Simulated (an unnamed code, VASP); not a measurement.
Two plane-wave programs on Yb

INCAR

```
PREC = Accurate
ENCUT = 520
EDIFF = 1E-6
ISMEAR = -1
SIGMA = 0.05
LREAL = False
LASPH = True
NELM = 150
ALGO = Normal
ISIF = 2
LWAVE = False
LCHARG = False
ISPIN = 2
MAGMOM = 1
LORBIT = 11
LMAXMIX = 6
GGA = PE
NBANDS = 22
```

File KPOINTS:

```
regular mesh
0
Gamma
  17 17 17
```

POSCAR

```
Yb
1.0
    0.0000000000      2.5026385335      2.5026385335
    2.5026385335      0.0000000000      2.5026385335
    2.5026385335      2.5026385335      0.0000000000
Yb
1
Direct
    0.0000000000      0.0000000000      0.0000000000
```

Input for the unnamed code:

```yaml
crystal:
  lattice:
    - [0.0, 2.5026385335, 2.5026385335]
    - [2.5026385335, 0.0, 2.5026385335]
    - [2.5026385335, 2.5026385335, 0.0]
  atoms:
    - { symbol: Yb, position: [0.0, 0.0, 0.0], spin: 1.0 }
hamiltonian:
  xc: pbe
  pseudopotentials:
    kind: paw
    paw:
      Yb: "pseudopotentials/Yb.paw"
basis:
  ecutwfc: 420
  fft_grid_basis: typed
kpoints:
  mp_grid: { grid: [17, 17, 17], shift: [0, 0, 0] }
magnetization:
  spin_polarized: true
scf:
  occupations: { method: fermi_dirac, width: 0.05 }
output:
  stress: true
```

Alike in both runs: task single point; functional PBE; k mesh 17 × 17 × 17; occupations fermi-dirac, width 0.05 eV; collinear spin.

|  | VASP | unnamed code |
| --- | --- | --- |
| version | VASP 6.6.1 | unnamed code |
| potentials or method | VASP PAW PBE potentials, release 64 (Yb) | plane waves (420 eV) with PAW, scalar-relativistic |
| plane-wave cutoff (eV) | 520 | 420 |
| valence electrons in the cell | 24 | 24 |

VASP gave:

| Property | Result |
| --- | --- |
| pressure (GPa) | 2.3 |
| net moment per atom (μB) | 0.00 |

**Question.** What did the unnamed code give for the same quantities?

**Answer.** Pressure (GPa): 3.0; net moment per atom (μB): 0.00.

The unnamed code's warnings: given moment on shells, seeded moment not kept.

Spin-orbit coupling is off throughout.
